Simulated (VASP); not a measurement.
# MnO (P6_3mc) in VASP: a series of runs, part 2 of 2

VASP 6.6.1.

### 3 Single point, PBE, collinear spin, ferromagnetic start

The input, INCAR:

```
  PREC = Accurate
  ENCUT = 520
  EDIFF = 1E-6
  ISMEAR = 0
  SIGMA = 0.1
  LREAL = F
  LASPH = T
  NELM = 150
  ALGO = Normal
  ISIF = 2
  LWAVE = F
  LCHARG = F
  ISPIN = 2
  MAGMOM = 0.5 0.5 0 0
  LORBIT = 11
  LMAXMIX = 4
  GGA = PE
  NBANDS = 31
```

The input, KPOINTS:

```
regular mesh
0
Gamma
  12 12 8
```

The input, POSCAR:

```
MnO
1.0
    3.3717009293      0.0000000000      0.0000000000
   -1.6858504646      2.9199786587      0.0000000000
    0.0000000000      0.0000000000      5.3855000000
Mn O
2 2
Direct
    0.3333333333      0.6666666667      0.0109600000
    0.6666666667      0.3333333333      0.5109600000
    0.3333333333      0.6666666667      0.3754700000
    0.6666666667      0.3333333333      0.8754700000
```

Potentials or basis: VASP PAW PBE potentials, release 64 (Mn_pv, O).

Started as:

```
$ cat potpaw_PBE.64/Mn_pv/POTCAR potpaw_PBE.64/O/POTCAR > POTCAR
$ mpirun -np 1 vasp_std > vasp.out
```

OUTCAR:

```text
PREC = Accurate
   ENCUT = 520
   EDIFF = 1E-6
   ISMEAR = 0
   LREAL = F
   LASPH = T
   NELM = 150
   ISIF = 2
   ISPIN = 2
   LORBIT = 11
   GGA = PE

 ion  position               nearest neighbor table
   1  0.333  0.667  0.011-   3 1.96   4 2.08   4 2.08   4 2.08
   2  0.667  0.333  0.511-   4 1.96   3 2.08   3 2.08   3 2.08
   3  0.333  0.667  0.375-   1 1.96   2 2.08   2 2.08   2 2.08
   4  0.667  0.333  0.875-   2 1.96   1 2.08   1 2.08   1 2.08

  LATTYP: Found a hexagonal cell.
 ALAT       =     3.3717009293
 C/A-ratio  =     1.5972650342

  Lattice vectors:

 A1 = (   3.3717009293,   0.0000000000,   0.0000000000)
 A2 = (  -1.6858504646,   2.9199786587,   0.0000000000)
 A3 = (   0.0000000000,   0.0000000000,   5.3855000000)

Analysis of symmetry for initial positions (statically):
=====================================================================
 Subroutine PRICEL returns:
 Original cell was already a primitive cell.

 Routine SETGRP: Setting up the symmetry group for a
 hexagonal supercell.

 Subroutine GETGRP returns: Found 12 space group operations
 (whereof  6 operations were pure point group operations)
 out of a pool of 24 trial point group operations.

The static configuration has the point symmetry C_3v.
 The point group associated with its full space group is C_6v.

Analysis of symmetry for dynamics (positions and initial velocities):
=====================================================================
 Subroutine PRICEL returns:
 Original cell was already a primitive cell.

 Routine SETGRP: Setting up the symmetry group for a
 hexagonal supercell.

 Subroutine GETGRP returns: Found 12 space group operations
 (whereof  6 operations were pure point group operations)
 out of a pool of 24 trial point group operations.

The dynamic configuration has the point symmetry C_3v.
 The point group associated with its full space group is C_6v.

Analysis of structural, dynamic, and magnetic symmetry:
=====================================================================
 Subroutine PRICEL returns:
 Original cell was already a primitive cell.

 Routine SETGRP: Setting up the symmetry group for a
 hexagonal supercell.

 Subroutine GETGRP returns: Found 12 space group operations
 (whereof  6 operations were pure point group operations)
 out of a pool of 24 trial point group operations.

The overall configuration has the point symmetry C_3v.
 The point group associated with its full space group is C_6v.

 Subroutine INISYM returns: Found 12 space group operations
 (whereof  6 operations are pure point group operations),
 and found     1 'primitive' translations

----------------------------------------------------------------------------------------

                                     Primitive cell

  volume of cell :      53.0218

  direct lattice vectors                    reciprocal lattice vectors
     3.371700929  0.000000000  0.000000000     0.296586210  0.171234128  0.000000000
    -1.685850465  2.919978659  0.000000000     0.000000000  0.342468256  0.000000000
     0.000000000  0.000000000  5.385500000     0.000000000  0.000000000  0.185683781

  length of vectors
     3.371700929  3.371700929  5.385500000     0.342468256  0.342468256  0.185683781

[... 83 lines left out ...]
   NELM   =    150;   NELMIN=  2; NELMDL= -5     # of ELM steps
   EDIFF  = 0.1E-05   stopping-criterion for ELM
   LREAL  =      F    real-space projection
   EDIFFG = 0.1E-04   stopping-criterion for IOM
   NSW    =      0    number of steps for IOM
   IBRION =     -1    ionic relax: 0-MD 1-quasi-New 2-CG
   NFREE  =      0    steps in history (QN), initial steepest desc. (CG)
   ISIF   =      2    stress and relaxation
   ISYM   =      2    0-nonsym 1-usesym 2-fastsym
   POTIM  = 0.5000    time-step for ionic-motion
   TEBEG  =    0.0;   TEEND  =   0.0 temperature during run
   PSTRESS=    0.0 pullay stress
   NELECT =      38.0000    total number of electrons
   NUPDOWN=      -1.0000    fix difference up-down
   EMIN   =  10.00;   EMAX   =-10.00  energy-range for DOS
   EFERMI =   0.00;   METHOD = LEGACY
   ISMEAR =     0;   SIGMA  =   0.10  broadening in eV -4-tet -1-fermi 0-gaus
   EFERMI_NEDOS =   21; number of points for ismear=-14 and -15
   IALGO  =     38    algorithm
   IMIX   =      4    mixing-type and parameters
     AMIX     =   0.40;   BMIX     =  1.00
     AMIX_MAG =   1.60;   BMIX_MAG =  1.00
  volume/ion in A,a.u.               =      13.26        89.45
  Fermi-wavevector in a.u.,A,eV,Ry     =   1.465045  2.768535 29.202978  2.146358
  Thomas-Fermi vector in A             =   2.580949
   LORBIT       =     11    0 simple, 1 ext, 2 COOP (PROOUT), +10 PAW based schemes
   GGA     = PE    functional components
   LHFCALC =     F    Hartree Fock is set to
   AEXX    =    0.0000 exact exchange contribution
   IVDW    =     0    specifies the selected vdW correction
   LEPSILON=     F    determine dielectric tensor
   LRPA    =     F    only Hartree local field effects (RPA)
 spin polarized calculation
 Gauss-broadening in eV      SIGMA  =   0.10
  energy-cutoff  :      520.00
  volume of cell :       53.02
 maximum number of plane-waves:      1448
 NGX is ok and might be reduce to    28
   NGX = 13   NGY = 13   NGZ = 21

 number of electron      38.0000000 magnetization       0.0825588

 number of electron      37.9999998 magnetization      -1.9352117

 Free energy of the ion-electron system (eV)
  ---------------------------------------------------
  ext. energy  EPLUGINS =         0.00000000
  ---------------------------------------------------
  free energy    TOTEN  =       -29.47565944 eV

  energy without entropy =      -29.44349909  energy(sigma->0) =      -29.45957927

 E-fermi :   5.3071     XC(G=0): -10.7254

 val. band max:        5.2957652287   @ k =   0.2500   0.0000   0.2500
 cond. band min:       5.3163606530   @ k =   0.3333   0.1667   0.5000
 fundamental gap:      0.0205954243
 Fermi energy:         5.3070986029

 spin component 1

 k-point     1 :       0.0000    0.0000    0.0000
  band No.  band energies     occupation
      1     -42.5802      1.00000
      2     -42.5373      1.00000
      3     -42.0362      1.00000
      4     -42.0362      1.00000
      5     -42.0292      1.00000
      6     -42.0292      1.00000
[... 805 lines left out ...]
     30      17.1003      0.00000
     31      17.9271      0.00000

 [... further k-points ...]

 spin component 2

 k-point     1 :       0.0000    0.0000    0.0000
  band No.  band energies     occupation
      1     -43.2593      1.00000
      2     -43.2593      1.00000
      3     -43.2530      1.00000
      4     -43.2530      1.00000
      5     -43.0785      1.00000
      6     -43.0370      1.00000
[... 805 lines left out ...]
     30      16.7083      0.00000
     31      17.5842      0.00000

 [... further k-points ...]

------------------------ aborting loop because EDIFF is reached ----------------------------------------

  FORCE on cell =-STRESS in cart. coord.  units (eV):
  Direction    XX          YY          ZZ          XY          YZ          ZX
  --------------------------------------------------------------------------------------
  -------------------------------------------------------------------------------------
  Total       -7.1170314     -7.1170314     -6.1588040     -0.0000000     -0.0000000      0.0000000
  in kB     -215.0575593   -215.0575593   -186.1025026     -0.0000000     -0.0000000      0.0000000
  external PRESSURE =    -205.4058737 kB  Pullay stress =       0.0000000 kB

 VOLUME and BASIS-vectors are now :
 -----------------------------------------------------------------------------
  energy-cutoff  :      520.00
  volume of cell :       53.02
      direct lattice vectors                 reciprocal lattice vectors
     3.371700929  0.000000000  0.000000000     0.296586210  0.171234128  0.000000000
    -1.685850465  2.919978659  0.000000000     0.000000000  0.342468256  0.000000000
     0.000000000  0.000000000  5.385500000     0.000000000  0.000000000  0.185683781

 POSITION                                       TOTAL-FORCE (eV/Angst)
 -----------------------------------------------------------------------------------
     -0.00000      1.94665      0.05903        -0.000000      0.000000     -0.249798
      1.68585      0.97333      2.75178         0.000000     -0.000000     -0.249798
     -0.00000      1.94665      2.02209         0.000000      0.000000      0.249798
      1.68585      0.97333      4.71484        -0.000000     -0.000000      0.249798
 -----------------------------------------------------------------------------------
    total drift:                               -0.000000     -0.000000      0.000812

  FREE ENERGIE OF THE ION-ELECTRON SYSTEM (eV)
  ---------------------------------------------------
  free  energy   TOTEN  =       -29.4756594422 eV

  energy  without entropy=      -29.4434990907  energy(sigma->0) =      -29.45957927

 total charge

# of ion       s       p       d       tot
------------------------------------------
    1        0.219   6.188   5.092  11.498
    2        0.219   6.188   5.092  11.498
    3        1.558   3.371   0.000   4.929
    4        1.558   3.371   0.000   4.929
--------------------------------------------------
tot          3.554  19.117  10.183  32.855

 magnetization (x)

# of ion       s       p       d       tot
------------------------------------------
    1       -0.009  -0.019  -0.851  -0.879
    2       -0.009  -0.019  -0.851  -0.879
    3       -0.010   0.048   0.000   0.037
    4       -0.010   0.048   0.000   0.037
--------------------------------------------------
tot         -0.039   0.058  -1.703  -1.684
```

Wall time 12 min (1 thread of Intel Xeon Platinum 8259CL at 2.50GHz (Skylake/Cascade Lake), shared host); peak memory 0.35 GiB.

What came out:

```
Free energy                                           : -29.4757 eV
Pressure                                              : -20.5 GPa
Largest force                                         : 0.250 eV/Å
Net moment                                            : -1.94 μB per cell
Site moments                                          : Mn -0.88; O +0.04 μB
Valence electrons inside the program's atomic spheres : Mn 11.50; O 4.93
```

Forces on the atoms (eV/Å):
```
Mn   0.000  0.000 -0.250
Mn   0.000  0.000 -0.250
O    0.000  0.000  0.250
O    0.000  0.000  0.250
```

Levels at points of the mesh, in eV from the Fermi level:
Spin up:
```csv
k point,band 16,band 17,band 18,band 19,band 20,band 21
"(0.00, 0.00, 0.00)",-0.82,-0.29,-0.29,-0.20,0.24,1.53
"(0.50, 0.00, 0.00)",-0.70,-0.19,-0.16,0.41,0.46,0.94
"(0.00, 0.00, 0.50)",-0.48,-0.48,-0.48,0.96,0.96,1.89
"(0.50, 0.00, 0.50)",-0.37,-0.14,-0.14,0.25,0.25,1.38
```
Spin down:
```tsv
k point	band 17	band 18	band 19	band 20	band 21	band 22	band 23	band 24
(0.00, 0.00, 0.00)	-0.82	-0.68	-0.24	-0.24	0.32	0.32	1.08	1.24
(0.50, 0.00, 0.00)	-1.00	-0.87	-0.54	-0.54	0.06	0.13	0.74	0.83
(0.00, 0.00, 0.50)	-0.45	-0.45	-0.27	-0.27	0.72	0.72	0.72	0.72
(0.50, 0.00, 0.50)	-0.53	-0.53	-0.25	-0.25	0.07	0.07	0.42	0.42
```

Caveat: semilocal functionals often make such compounds metallic where correlation or magnetic order opens a gap, which also shifts bond lengths; only a ferromagnetic start was run, and an antiferromagnetic order may lie lower in energy. With open d or f shells a metallic result of PBE can be an artefact of self-interaction; +U or a hybrid may open a gap.

### 4 Single point, PBE

The input, INCAR:

```
SYSTEM = MnO
  PREC = Accurate
  ENCUT = 520
  EDIFF = 1E-6
  ISMEAR = 0
  SIGMA = 0.1
  LREAL = .FALSE.
  LASPH = .TRUE.
  NELM = 60
  ALGO = Normal
  ISIF = 2
  LWAVE = .FALSE.
  LCHARG = .FALSE.
  GGA = PE
  NBANDS = 27
```

The input, KPOINTS:

```
Automatic mesh
0
G
  12 12 8
  0 0 0
```

POSCAR is that of step 3.

Started as:

```
$ cat potpaw_PBE.64/Mn_pv/POTCAR potpaw_PBE.64/O/POTCAR > POTCAR
$ mpirun -np 1 vasp_std > vasp.out
```

It took 52 s on 1 thread of Intel Xeon 6975P-C (Granite Rapids), shared host; peak memory 0.24 GiB.

The run converged. Its results:

```
Free energy            : -29.4440 eV
Pressure               : -28.8 GPa
Largest force          : 0.261 eV/Å
Band gap on the k mesh : zero (band 19 reaches 5.59 eV, above the bottom of band 20 at 4.92 eV)
```

Forces in eV/Å, atoms in the order of the input:
```
Mn   0.000  0.000 -0.261
Mn   0.000  0.000 -0.261
O    0.000  0.000  0.261
O    0.000  0.000  0.261
```

Stress tensor (GPa, compression positive):
```
-31.36   0.00   0.00
  0.00 -31.36   0.00
  0.00   0.00 -23.52
```

Levels at points of the mesh, in eV from the Fermi level:
```tsv
k point	band 15	band 16	band 17	band 18	band 19	band 20	band 21	band 22	band 23	band 24
(0.00, 0.00, 0.00)	-0.78	-0.78	-0.55	-0.33	-0.21	-0.21	0.85	0.85	1.67	1.73
(0.50, 0.00, 0.00)	-1.09	-0.97	-0.29	-0.26	-0.22	-0.04	0.23	0.39	1.09	1.10
(0.00, 0.00, 0.50)	-0.42	-0.42	-0.42	-0.42	0.36	0.36	1.23	1.23	1.23	1.23
(0.50, 0.00, 0.50)	-0.57	-0.57	-0.19	-0.19	-0.17	-0.17	0.66	0.66	0.72	0.72
```

Caveat: the run has no spin polarisation; semilocal functionals often make such compounds metallic where correlation or magnetic order opens a gap, which also shifts bond lengths.
